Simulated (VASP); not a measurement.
Ga: elastic constants with PBEsol

Crystal: Ga.

```xyz
1
Lattice="-1.3844 1.3844 2.3112 1.3844 -1.3844 2.3112 1.3844 1.3844 -2.3112" Properties=species:S:1:pos:R:3 pbc="T T T"
Ga    0.0000    0.0000    0.0000
```

```
Program                   : VASP 6.6.1
Task                      : elastic constants
Functional                : PBEsol
Potentials or basis       : VASP PAW PBE potentials, release 64 (Ga_d)
Cutoff                    : 600 eV
k mesh                    : 12 × 12 × 12
Occupations               : fermi-dirac, width 0.05 eV
Spin                      : no spin polarisation
Dipole correction         : no
Ions in elastic constants : relaxed
Further INCAR settings    : ALGO = Fast; EDIFF = 1e-08; NBANDS = 12; IBRION = 6; POTIM = 0.015; NSW = 1; ISIF = 3
```

```json
{
  "Voigt bulk modulus": "62 GPa"
}
```

Elastic tensor in Voigt notation (GPa, in the Cartesian axes of the cell as first typed):
```
 40 107  45   0   0   0
107  40  45   0   0   0
 45  45  81   0   0   0
  0   0   0 -16   0   0
  0   0   0   0 -16   0
  0   0   0   0   0 -19
```

Clamped-ion elastic tensor (GPa):
```
 40 107  45   0   0   0
107  40  45   0   0   0
 45  45  81   0   0   0
  0   0   0 -16   0   0
  0   0   0   0 -16   0
  0   0   0   0   0 -19
```

It took 5 min on 1 thread of Intel(R) Xeon(R) 6975P-C (Granite Rapids), on a shared host, peak memory 0.33 GiB.

On the elastic constants: the pressures along x, y and z are −0.50, −0.50 and 1.2 GPa, from OUTCAR's first "in kB" line. VASP's IBRION = 6 tables leave the pressure out of the nine constants of the upper-left block (C11, C12, …, C33). This is a convention, and it matters only for a stressed cell: the moduli and the test of stability need the slopes of stress against strain, which include it. So each of those nine had the mean of the pressures along its two axes added, and the others, such as C44, are unchanged. For a stress that isn't hydrostatic this is approximate, and the constants may still be off by about 1.7 GPa. That makes C11 40 GPa in place of 41.

Caveat: the elastic tensor has a negative eigenvalue, so either the cell is unstable as it stands or the mesh is too thin; the PAW data sets were made with another functional, which shifts forces and pressure a little.
